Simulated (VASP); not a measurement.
# HfH3F (Pmma) in VASP: single point with PBE

Aim: the single point of HfH3F with PBE.

Everything below comes from runs of VASP 6.6.1. Logs are shortened: lines on timing, memory, paths and dates and some standing lists are left out, and cuts for length are marked.

## (1) The cell of the first run

It takes space group Pmma (No. 51, orthorhombic). Conventional cell: a = 4.007 Å, b = 3.054 Å, c = 7.897 Å, α = 90.00°, β = 90.00°, γ = 90.00°. Within 2.5 Å of Hf (site symmetry mm2) lie 9 H at 1.86 to 2.23 Å. Within 2.5 Å of H (site symmetry mm2) lie 2 Hf at 1.92 Å and 2 F at 2.02 Å. Within 2.5 Å of H (site symmetry mm2) lie 3 Hf at 1.86 to 2.12 Å and 6 H at 1.92 to 2.32 Å and 2 F at 2.20 Å. Within 2.5 Å of H (site symmetry 2/m) lie 6 H at 1.92 to 2.00 Å and 4 Hf at 2.23 Å and 2 F at 2.39 Å. F (site symmetry mm2) has 6 H at 2.02 to 2.39 Å and 4 Hf at 2.67 Å within 2.7 Å.

The cell was generated, and may not be a known phase.

## (2) Single point, PBE

The input, INCAR:

```
PREC = Accurate
ENCUT = 600
EDIFF = 1E-6
ISMEAR = 0
SIGMA = 0.15
LREAL = False
LASPH = True
NELM = 120
ALGO = Normal
ISIF = 2
LWAVE = False
LCHARG = False
GGA = PE
NBANDS = 31
GGA_COMPAT = False
```

The input, KPOINTS:

```
Automatic mesh
0
Gamma
  4 3 2
```

The input, POSCAR:

```
HfH3F
1.0
    3.0535548818      0.0000000000      0.0000000000
    0.0000000000      4.0065348528      0.0000000000
    0.0000000000      0.0000000000      7.8965084992
Hf H F
2 6 2
Direct
    0.5000000000      0.5000000000      0.8485682166
    0.5000000000      0.0000000000      0.1723754955
    0.0000000000      0.0000000000      0.3199674038
    0.5000000000      0.5000000000      0.0844772450
    0.0000000000      0.7499846498      0.0104788164
    0.0000000000      0.5000000000      0.7009702889
    0.5000000000      0.0000000000      0.9364637255
    0.0000000000      0.2500153502      0.0104788164
    0.0000000000      0.0000000000      0.7351860769
    0.0000000000      0.5000000000      0.2857648950
```

Potentials or basis: VASP PAW PBE potentials, release 64 (Hf_pv, H, F).

The run is started by

```sh
$ cat potpaw_PBE.64/Hf_pv/POTCAR potpaw_PBE.64/H/POTCAR potpaw_PBE.64/F/POTCAR > POTCAR
$ mpirun -np 1 vasp_std > vasp.out
```

OUTCAR:

```text
PREC = Accurate
   ENCUT = 600
   EDIFF = 1E-6
   ISMEAR = 0
   LREAL = False
   LASPH = True
   NELM = 120
   ISIF = 2
   GGA = PE

 ion  position               nearest neighbor table
   1  0.500  0.500  0.849-   4 1.86   6 1.92   6 1.92   7 2.12   7 2.12   5 2.23   5 2.23   8 2.23
                             8 2.23   9 2.67   9 2.67   9 2.67   9 2.67   2 3.25   2 3.25
   2  0.500  0.000  0.172-   7 1.86   3 1.92   3 1.92   4 2.12   4 2.12   5 2.23   8 2.23   5 2.23
                             8 2.23  10 2.67  10 2.67  10 2.67  10 2.67   1 3.25   1 3.25
   3  0.000  0.000  0.320-   2 1.92   2 1.92
   4  0.500  0.500  0.084-   1 1.86   2 2.12   2 2.12
   5  0.000  0.750  0.010-   2 2.23   2 2.23   1 2.23   1 2.23
   6  0.000  0.500  0.701-   1 1.92   1 1.92
   7  0.500  0.000  0.936-   2 1.86   1 2.12   1 2.12
   8  0.000  0.250  0.010-   2 2.23   2 2.23   1 2.23   1 2.23
   9  0.000  0.000  0.735-   1 2.67   1 2.67   1 2.67   1 2.67
  10  0.000  0.500  0.286-   2 2.67   2 2.67   2 2.67   2 2.67

  LATTYP: Found a simple orthorhombic cell.
 ALAT       =     3.0535548818
 B/A-ratio  =     1.3120886992
 C/A-ratio  =     2.5860051006

  Lattice vectors:

 A1 = (   3.0535548818,   0.0000000000,   0.0000000000)
 A2 = (   0.0000000000,   4.0065348528,   0.0000000000)
 A3 = (   0.0000000000,   0.0000000000,   7.8965084992)

Analysis of symmetry for initial positions (statically):
=====================================================================
 Subroutine PRICEL returns:
 Original cell was already a primitive cell.

 Routine SETGRP: Setting up the symmetry group for a
 simple orthorhombic supercell.

 Subroutine GETGRP returns: Found  4 space group operations
 (whereof  4 operations were pure point group operations)
 out of a pool of  8 trial point group operations.

The static configuration has the point symmetry C_2v.

Analysis of symmetry for dynamics (positions and initial velocities):
=====================================================================
 Subroutine PRICEL returns:
 Original cell was already a primitive cell.

 Routine SETGRP: Setting up the symmetry group for a
 simple orthorhombic supercell.

 Subroutine GETGRP returns: Found  4 space group operations
 (whereof  4 operations were pure point group operations)
 out of a pool of  8 trial point group operations.

The dynamic configuration has the point symmetry C_2v.

 Subroutine INISYM returns: Found  4 space group operations
 (whereof  4 operations are pure point group operations),
 and found     1 'primitive' translations

----------------------------------------------------------------------------------------

                                     Primitive cell

  volume of cell :      96.6073

  direct lattice vectors                    reciprocal lattice vectors
     3.053554882  0.000000000  0.000000000     0.327487155  0.000000000  0.000000000
     0.000000000  4.006534853  0.000000000     0.000000000  0.249592238  0.000000000
     0.000000000  0.000000000  7.896508499     0.000000000  0.000000000  0.126638248

  length of vectors
     3.053554882  4.006534853  7.896508499     0.327487155  0.249592238  0.126638248

  position of ions in fractional coordinates (direct lattice)
     0.500000000  0.500000000  0.848568217
     0.500000000  0.000000000  0.172375495
     0.000000000  0.000000000  0.319967404
     0.500000000  0.500000000  0.084477245
     0.000000000  0.749984650  0.010478816
     0.000000000  0.500000000  0.700970289
     0.500000000  0.000000000  0.936463725
     0.000000000  0.250015350  0.010478816
     0.000000000  0.000000000  0.735186077
     0.000000000  0.500000000  0.285764895

  ion indices of the primitive-cell ions
   primitive index   ion index
                 1           1
                 2           2
                 3           3
                 4           4
                 5           5
                 6           6
                 7           7
                 8           8
                 9           9
                10          10

----------------------------------------------------------------------------------------

 KPOINTS: Automatic mesh

Automatic generation of k-mesh.
 Grid dimensions read from file:
 generate k-points for:    4    3    2

 Generating k-lattice:

  Cartesian coordinates                     Fractional coordinates (reciprocal lattice)
     0.081871789  0.000000000  0.000000000     0.250000000  0.000000000  0.000000000
     0.000000000  0.083197413  0.000000000     0.000000000  0.333333333  0.000000000
     0.000000000  0.000000000  0.063319124     0.000000000  0.000000000  0.500000000

  Length of vectors
     0.081871789  0.083197413  0.063319124

  Shift w.r.t. Gamma in fractional coordinates (k-lattice)
     0.000000000  0.000000000  0.000000000

 Subroutine IBZKPT returns following result:
 ===========================================

 Found     12 irreducible k-points:

 Following reciprocal coordinates:
            Coordinates               Weight
  0.000000  0.000000  0.000000      1.000000
  0.250000  0.000000  0.000000      2.000000
  0.500000  0.000000  0.000000      1.000000
  0.000000  0.333333  0.000000      2.000000
  0.250000  0.333333  0.000000      4.000000
  0.500000  0.333333  0.000000      2.000000
  0.000000  0.000000  0.500000      1.000000
  0.250000  0.000000  0.500000      2.000000
  0.500000  0.000000  0.500000      1.000000
  0.000000  0.333333  0.500000      2.000000
  0.250000  0.333333  0.500000      4.000000
  0.500000  0.333333  0.500000      2.000000
   k-points           NKPTS =     12   k-points in BZ     NKDIM =     12   number of bands    NBANDS=     31
   number of dos      NEDOS =    301   number of ions     NIONS =     10
   total plane-waves  NPLWV =  49152
   dimension x,y,z NGX =    24 NGY =   32 NGZ =   64
   dimension x,y,z NGXF=    48 NGYF=   64 NGZF=  128
   ions per type =               2   6   2
   NGX,Y,Z   is equivalent  to a cutoff of  13.07, 13.28, 13.47 a.u.
   NGXF,Y,Z  is equivalent  to a cutoff of  26.13, 26.56, 26.95 a.u.
 SYSTEM =  unknown system
   PREC   = accura    normal or accurate (medium, high low for compatibility)
   ISTART =      0    job   : 0-new  1-cont  2-samecut
   ICHARG =      2    charge: 1-file 2-atom 10-const
   ISPIN  =      1    spin polarized calculation?
   LNONCOLLINEAR =      F non collinear calculations
   LSORBIT =      F    spin-orbit coupling
   LASPH  =      T    aspherical Exc in radial PAW
   ENCUT  =  600.0 eV  44.10 Ry    6.64 a.u.   6.10  8.00 15.77*2*pi/ulx,y,z
   NELM   =    120;   NELMIN=  2; NELMDL= -5     # of ELM steps
   EDIFF  = 0.1E-05   stopping-criterion for ELM
   LREAL  =      F    real-space projection
   EDIFFG = 0.1E-04   stopping-criterion for IOM
   NSW    =      0    number of steps for IOM
   IBRION =     -1    ionic relax: 0-MD 1-quasi-New 2-CG
   NFREE  =      0    steps in history (QN), initial steepest desc. (CG)
   ISIF   =      2    stress and relaxation
   ISYM   =      2    0-nonsym 1-usesym 2-fastsym
   POTIM  = 0.5000    time-step for ionic-motion
   TEBEG  =    0.0;   TEEND  =   0.0 temperature during run
   PSTRESS=    0.0 pullay stress
   NELECT =      40.0000    total number of electrons
   NUPDOWN=      -1.0000    fix difference up-down
   EMIN   =  10.00;   EMAX   =-10.00  energy-range for DOS
   EFERMI =   0.00;   METHOD = LEGACY
   ISMEAR =     0;   SIGMA  =   0.15  broadening in eV -4-tet -1-fermi 0-gaus
   EFERMI_NEDOS =   21; number of points for ismear=-14 and -15
   IALGO  =     38    algorithm
   IMIX   =      4    mixing-type and parameters
     AMIX     =   0.40;   BMIX     =  1.00
     AMIX_MAG =   1.60;   BMIX_MAG =  1.00
  volume/ion in A,a.u.               =       9.66        65.19
  Fermi-wavevector in a.u.,A,eV,Ry     =   1.220183  2.305811 20.256981  1.488846
  Thomas-Fermi vector in A             =   2.355409
   LORBIT       =      0    0 simple, 1 ext, 2 COOP (PROOUT), +10 PAW based schemes
   GGA     = PE    functional components
   LHFCALC =     F    Hartree Fock is set to
   AEXX    =    0.0000 exact exchange contribution
   IVDW    =     0    specifies the selected vdW correction
   LEPSILON=     F    determine dielectric tensor
   LRPA    =     F    only Hartree local field effects (RPA)
 non-spin polarized calculation
 Gauss-broadening in eV      SIGMA  =   0.15
  energy-cutoff  :      600.00
  volume of cell :       96.61
 maximum number of plane-waves:      3256
   NGX = 13   NGY = 17   NGZ = 31

 number of electron      40.0000020 magnetization

 Free energy of the ion-electron system (eV)
  ---------------------------------------------------
  ext. energy  EPLUGINS =         0.00000000
  ---------------------------------------------------
  free energy    TOTEN  =       -49.97490897 eV

  energy without entropy =      -49.97490714  energy(sigma->0) =      -49.97490806

 E-fermi :   1.5726     XC(G=0):  -9.4797

 val. band max:        1.1140673177   @ k =   0.5000   0.3333   0.5000
 cond. band min:       2.0181658460   @ k =   0.5000   0.0000   0.0000
 fundamental gap:      0.9040985283
 Fermi energy:         1.5725950326

 k-point     1 :       0.0000    0.0000    0.0000
  band No.  band energies     occupation
      1     -29.8500      2.00000
      2     -29.8147      2.00000
      3     -29.7339      2.00000
      4     -29.5784      2.00000
      5     -29.2607      2.00000
      6     -29.2314      2.00000
[... 23 lines left out ...]
     30       7.3328      0.00000
     31      10.8284      0.00000

 k-point     2 :       0.2500    0.0000    0.0000
  band No.  band energies     occupation
      1     -29.8153      2.00000
      2     -29.7667      2.00000
      3     -29.7039      2.00000
      4     -29.5887      2.00000
      5     -29.5586      2.00000
      6     -29.5252      2.00000
[... 23 lines left out ...]
     30       9.4408      0.00000
     31      10.4940      0.00000

 k-point     3 :       0.5000    0.0000    0.0000
  band No.  band energies     occupation
      1     -29.8988      2.00000
      2     -29.8419      2.00000
      3     -29.7804      2.00000
      4     -29.7180      2.00000
      5     -29.6737      2.00000
      6     -29.4998      2.00000
[... 23 lines left out ...]
     30       9.3346      0.00000
     31      10.0960      0.00000

 k-point     4 :       0.0000    0.3333    0.0000
  band No.  band energies     occupation
      1     -29.9028      2.00000
      2     -29.8820      2.00000
      3     -29.6784      2.00000
      4     -29.5965      2.00000
      5     -29.2515      2.00000
      6     -29.2368      2.00000
[... 23 lines left out ...]
     30       8.0177      0.00000
     31       8.8461      0.00000

 k-point     5 :       0.2500    0.3333    0.0000
  band No.  band energies     occupation
      1     -29.8598      2.00000
      2     -29.8391      2.00000
      3     -29.6397      2.00000
      4     -29.5706      2.00000
      5     -29.5666      2.00000
      6     -29.5422      2.00000
[... 23 lines left out ...]
     30       8.6611      0.00000
     31       9.6760      0.00000
[... 134 lines left out ...]
     30      10.0934      0.00000
     31      10.1722      0.00000

 k-point    10 :       0.0000    0.3333    0.5000
  band No.  band energies     occupation
      1     -29.9028      2.00000
      2     -29.8820      2.00000
      3     -29.6783      2.00000
      4     -29.5965      2.00000
      5     -29.2515      2.00000
      6     -29.2368      2.00000
[... 23 lines left out ...]
     30       7.9498      0.00000
     31       9.1698      0.00000

 k-point    11 :       0.2500    0.3333    0.5000
  band No.  band energies     occupation
      1     -29.8598      2.00000
      2     -29.8391      2.00000
      3     -29.6396      2.00000
      4     -29.5706      2.00000
      5     -29.5666      2.00000
      6     -29.5422      2.00000
[... 23 lines left out ...]
     30       8.6484      0.00000
     31       9.9680      0.00000

 k-point    12 :       0.5000    0.3333    0.5000
  band No.  band energies     occupation
      1     -29.8751      2.00000
      2     -29.8466      2.00000
      3     -29.8164      2.00000
      4     -29.7958      2.00000
      5     -29.5985      2.00000
      6     -29.5218      2.00000
[... 23 lines left out ...]
     30       9.5779      0.00000
     31       9.5978      0.00000

------------------------ aborting loop because EDIFF is reached ----------------------------------------

  FORCE on cell =-STRESS in cart. coord.  units (eV):
  Direction    XX          YY          ZZ          XY          YZ          ZX
  --------------------------------------------------------------------------------------
  -------------------------------------------------------------------------------------
  Total       -0.7411741     -0.5294249     -0.4046220      0.0000000      0.0000000      0.0000000
  in kB      -12.2919575     -8.7802154     -6.7104298      0.0000000      0.0000000      0.0000000
  external PRESSURE =      -9.2608675 kB  Pullay stress =       0.0000000 kB

 VOLUME and BASIS-vectors are now :
 -----------------------------------------------------------------------------
  energy-cutoff  :      600.00
  volume of cell :       96.61
      direct lattice vectors                 reciprocal lattice vectors
     3.053554882  0.000000000  0.000000000     0.327487155  0.000000000  0.000000000
     0.000000000  4.006534853  0.000000000     0.000000000  0.249592238  0.000000000
     0.000000000  0.000000000  7.896508499     0.000000000  0.000000000  0.126638248

 POSITION                                       TOTAL-FORCE (eV/Angst)
 -----------------------------------------------------------------------------------
      1.52678      2.00327      6.70073         0.000000      0.000000      0.033924
      1.52678      0.00000      1.36116         0.000000      0.000000     -0.034151
      0.00000      0.00000      2.52663         0.000000      0.000000     -0.016830
      1.52678      2.00327      0.66708         0.000000      0.000000     -0.015435
      0.00000      3.00484      0.08275         0.000000      0.000256     -0.000131
      0.00000      2.00327      5.53522         0.000000      0.000000      0.016986
      1.52678      0.00000      7.39479         0.000000      0.000000      0.015769
      0.00000      1.00170      0.08275         0.000000     -0.000256     -0.000131
      0.00000      0.00000      5.80540         0.000000      0.000000      0.037530
      0.00000      2.00327      2.25654         0.000000      0.000000     -0.037532
 -----------------------------------------------------------------------------------
    total drift:                                0.000000      0.000000     -0.000178

  FREE ENERGIE OF THE ION-ELECTRON SYSTEM (eV)
  ---------------------------------------------------
  free  energy   TOTEN  =       -49.9749089723 eV

  energy  without entropy=      -49.9749071422  energy(sigma->0) =      -49.97490806
```

Run time: 53 s. Hardware: 1 thread of Intel Xeon 8481C, shared host; peak memory 0.23 GiB.

What came out:

| Item | Value |
| --- | --- |
| Free energy | -49.9749 eV |
| Pressure | -0.9 GPa |
| Largest force | 0.038 eV/Å |
| Band gap on the k mesh | 0.90 eV (least direct gap 1.28 eV) |

Forces on the atoms (eV/Å):
```
Hf   0.000  0.000  0.034
Hf   0.000  0.000 -0.034
H    0.000  0.000 -0.017
H    0.000  0.000 -0.015
H    0.000  0.000  0.000
H    0.000  0.000  0.017
H    0.000  0.000  0.016
H    0.000  0.000  0.000
F    0.000  0.000  0.038
F    0.000  0.000 -0.038
```

Stress tensor (GPa, compression positive):
```
-1.23  0.00  0.00
 0.00 -0.88  0.00
 0.00  0.00 -0.67
```

Levels at points of the mesh, in eV from the valence-band top:
```csv
k point,band 18,band 19,band 20,band 21,band 22,band 23
"(0.00, 0.00, 0.00)",-2.51,-1.90,-0.71,1.60,2.87,3.03
"(0.50, 0.00, 0.00)",-2.38,-2.21,-1.06,0.90,2.81,3.09
"(0.00, 0.00, 0.50)",-2.51,-2.18,-0.58,1.22,2.83,3.04
"(0.50, 0.00, 0.50)",-2.45,-1.99,-1.06,0.91,3.06,3.08
```

Caveat: the k points lie up to 0.52 Å⁻¹ apart; spin-orbit coupling is left out, which moves the levels of the heavy elements. A k mesh can miss the band edges.
